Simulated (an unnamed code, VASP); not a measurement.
PF2: VASP beside the unnamed code

Contents of INCAR:

```
SYSTEM = PF2
ALGO = Normal
EDIFF = 1E-6
EDIFFG = -0.04
ENCUT = 600
GGA = PE
IBRION = 2
ISIF = 3
ISMEAR = 0
ISPIN = 2
IVDW = 12
LASPH = .True.
LCHARG = .False.
LORBIT = 11
LREAL = .False.
LWAVE = .False.
MAGMOM = 0 0 1 1 1 1
NELM = 150
NSW = 90
PREC = Accurate
SIGMA = 0.1
```

KPOINTS

```
k-points
0
Gamma
  4 4 4
  0 0 0
```

POSCAR

```
PF2
1.0
    0.0000000000      3.5393109500      3.5393109500
    3.5393109500      0.0000000000      3.5393109500
    3.5393109500      3.5393109500      0.0000000000
P F
2 4
Direct
    0.0000000000      0.0000000000      0.0000000000
    0.2500000000      0.2500000000      0.2500000000
    0.6250000000      0.6250000000      0.6250000000
    0.1250000000      0.6250000000      0.6250000000
    0.6250000000      0.6250000000      0.1250000000
    0.6250000000      0.1250000000      0.6250000000
```

Input for the unnamed code:

```yaml
crystal:
  lattice:
    - [0.0, 3.53931095, 3.53931095]
    - [3.53931095, 0.0, 3.53931095]
    - [3.53931095, 3.53931095, 0.0]
  atoms:
    - { symbol: P, position: [0.0, 0.0, 0.0] }
    - { symbol: P, position: [0.25, 0.25, 0.25] }
    - { symbol: F, position: [0.625, 0.625, 0.625], spin: 1.0 }
    - { symbol: F, position: [0.125, 0.625, 0.625], spin: 1.0 }
    - { symbol: F, position: [0.625, 0.625, 0.125], spin: 1.0 }
    - { symbol: F, position: [0.625, 0.125, 0.625], spin: 1.0 }
basis:
  ecutwfc: 420
kpoints:
  mp_grid: { grid: [4, 4, 4] }
hamiltonian:
  xc: pbe
  dispersion: d3bj
scf:
  occupations: { method: gaussian, width: 0.1 }
  lower_state_search: "off"
output:
  forces: true
  stress: true
  eigenvalues: true
  populations: true
magnetization:
  spin_polarized: true
relax:
  adjacent_minimum: "off"
  f_tol: 0.04
  max_steps: 70
  cell: { stress_tol: 0.4 }
```

Change from the starting cell: species swapped into the YbNi2 type (Fd-3m, No. 227).

Alike in both runs: task relaxation of cell and atoms; functional PBE; dispersion D3(BJ); k mesh 4 × 4 × 4; occupations gaussian, width 0.1 eV; collinear spin.

```csv
,VASP,unnamed code
version,VASP 6.6.1,unnamed code
potentials or method,"VASP PAW PBE potentials, release 64 (P, F)","scalar-relativistic, plane waves, PAW"
plane-wave cutoff (eV),600,420
valence electrons in the cell,38,38
```

|  | VASP | unnamed code | unnamed code less VASP |
| --- | --- | --- | --- |
| gap on the k mesh at the Fermi level, each at its own relaxed structure (eV) | none | none | - |
| net moment per atom (μB) | 0.15 | 0.15 | -0.001 |
| size of the moment on the site where the two differ most (μB) | 0.22 | 0.23 | +0.013 |
| relaxed volume (Å³/atom) | 10.82 | 10.84 | +0.023 |
| relaxed length of the cell vector where the two differ most in proportion (Å) | 4.511 | 4.515 | +0.0032 |

Site moments also hang on the region over which each program counts them. A gap of «none» marks a metal or a gap that the smearing closes.

The k mesh is coarse, so the values compare programs but aren't converged. Noted on VASP's run: the volume moved by over 15 %.

Time and hardware:

|  | VASP | unnamed code |
| --- | --- | --- |
| wall time | not given | 31 s |
| run on | 1 core | 1 thread |
| processor | Intel Xeon 6975P-C (Granite Rapids) | Intel Xeon at 2.7 GHz |
| launch command | `mpirun -np 1 vasp_std > vasp.out` | `dft run input.yaml --threads 1 --pin off --max-ram 2560MiB --backend cpu --events-out ev --progress --plain --runs-dir out` |

Each time is that of a single run on a shared host, so it is rough. The unnamed code's time covers its whole relaxation, of 7 steps. The unnamed code was a development build.
